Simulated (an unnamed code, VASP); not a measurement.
## Two plane-wave programs on Cr2O3

File INCAR:

```
SYSTEM = Cr2O3
ALGO = Normal
EDIFF = 1E-6
ENCUT = 520
GGA = PE
ISIF = 2
ISMEAR = -1
ISPIN = 2
LASPH = .TRUE.
LCHARG = .FALSE.
LDAU = .TRUE.
LDAUJ = 0 0
LDAUL = 2 -1
LDAUPRINT = 1
LDAUTYPE = 2
LDAUU = 4 0
LMAXMIX = 4
LORBIT = 11
LREAL = .FALSE.
LWAVE = .FALSE.
MAGMOM = 3 3 3 3 0 0 0 0 0 0
NBANDS = 57
NELM = 150
PREC = Accurate
SIGMA = 0.02
```

File KPOINTS:

```
k-points
0
G
  4 4 4
  0 0 0
```

The input POSCAR:

```
Cr2O3
1.0
    2.4754996200      1.4292303700      4.5218700000
   -2.4754996200      1.4292303700      4.5218700000
    0.0000000000     -2.8584607400      4.5218700000
Cr O
4 6
Direct
    0.3476600000      0.3476600000      0.3476600000
    0.1523400000      0.1523400000      0.1523400000
    0.6523400000      0.6523400000      0.6523400000
    0.8476600000      0.8476600000      0.8476600000
    0.5551000000      0.9449000000      0.2500000000
    0.2500000000      0.5551000000      0.9449000000
    0.9449000000      0.2500000000      0.5551000000
    0.4449000000      0.0551000000      0.7500000000
    0.7500000000      0.4449000000      0.0551000000
    0.0551000000      0.7500000000      0.4449000000
```

Input for the unnamed code:

```yaml
crystal:
  lattice:
    - [2.47549962, 1.42923037, 4.52187]
    - [-2.47549962, 1.42923037, 4.52187]
    - [0.0, -2.85846074, 4.52187]
  atoms:
    - { symbol: Cr, position: [0.34766, 0.34766, 0.34766], spin: 3.0 }
    - { symbol: Cr, position: [0.15234, 0.15234, 0.15234], spin: 3.0 }
    - { symbol: Cr, position: [0.65234, 0.65234, 0.65234], spin: 3.0 }
    - { symbol: Cr, position: [0.84766, 0.84766, 0.84766], spin: 3.0 }
    - { symbol: O, position: [0.5551, 0.9449, 0.25] }
    - { symbol: O, position: [0.25, 0.5551, 0.9449] }
    - { symbol: O, position: [0.9449, 0.25, 0.5551] }
    - { symbol: O, position: [0.4449, 0.0551, 0.75] }
    - { symbol: O, position: [0.75, 0.4449, 0.0551] }
    - { symbol: O, position: [0.0551, 0.75, 0.4449] }
magnetization:
  spin_polarized: true
hamiltonian:
  xc: pbe
  pseudopotentials: { kind: paw }
  hubbard: { sites: [{ species: Cr, l: d, u_eff: 4.0 }] }
basis:
  ecutwfc: 420
kpoints:
  mp_grid: { grid: [4, 4, 4] }
scf:
  occupations: { method: fermi_dirac, width: 0.02 }
  lower_state_search: "off"
  algorithm: density_mixing
  max_iter: 100
  mixing: { algorithm: broyden, ndim: 4, beta: 0.3, preconditioner: none }
output:
  forces: true
  stress: true
```

Alike in both runs: task single point; functional PBE; k mesh 4 × 4 × 4; occupations fermi-dirac, width 0.02 eV; collinear spin; Hubbard terms Cr d U = 4.0 eV.

|  | VASP | unnamed code |
| --- | --- | --- |
| version | VASP 6.6.1 | unnamed code |
| potentials or method | VASP PAW PBE potentials, release 64 (Cr_pv, O) | PAW, plane waves, scalar-relativistic |
| plane-wave cutoff (eV) | 520 | 420 |
| valence electrons in the cell | 84 | 92 |

```csv
,VASP,unnamed code,unnamed code less VASP
pressure (GPa),17.8,13.8,-4.01
"traceless stress, the component that is largest in VASP (GPa)",-0.36,-0.43,-0.069
rms of the force components (eV/Å),0.212,0.217,+0.0049
net moment per atom (μB),1.20,1.20,0.000
size of the moment on the site where the two differ most (μB),2.98,2.48,-0.495
```

Site moments also hang on the region over which each program counts them. The programs project onto different local orbitals, so the same U acts differently, and such runs can settle in different states. Atom by atom the forces differ by 0.048 eV/Å (rms over components). VASP's potentials hold 84 valence electrons a cell and the unnamed code's 92, so a difference there can come from the potentials and not from the codes. The unnamed code's warnings: stability check not made.

Cost of the runs:

|  | unnamed code | VASP |
| --- | --- | --- |
| wall time | 7.2 s | not given |
| run on | 2 threads | 1 core |
| processor | Intel Xeon Platinum 8488C (Sapphire Rapids) | Intel Xeon Platinum 8488C (Sapphire Rapids) |
| launch command | `dft run input.yaml --threads 2 --pin off --max-ram 5120MiB --backend cpu --events-out ev --progress --plain --runs-dir out` | `mpirun -np 1 vasp_std > vasp.out` |

Each time is that of a single run on a shared host, so it is rough. A run may also have computed things that aren't shown. The unnamed code was a development build. These times show the scale of the cost.
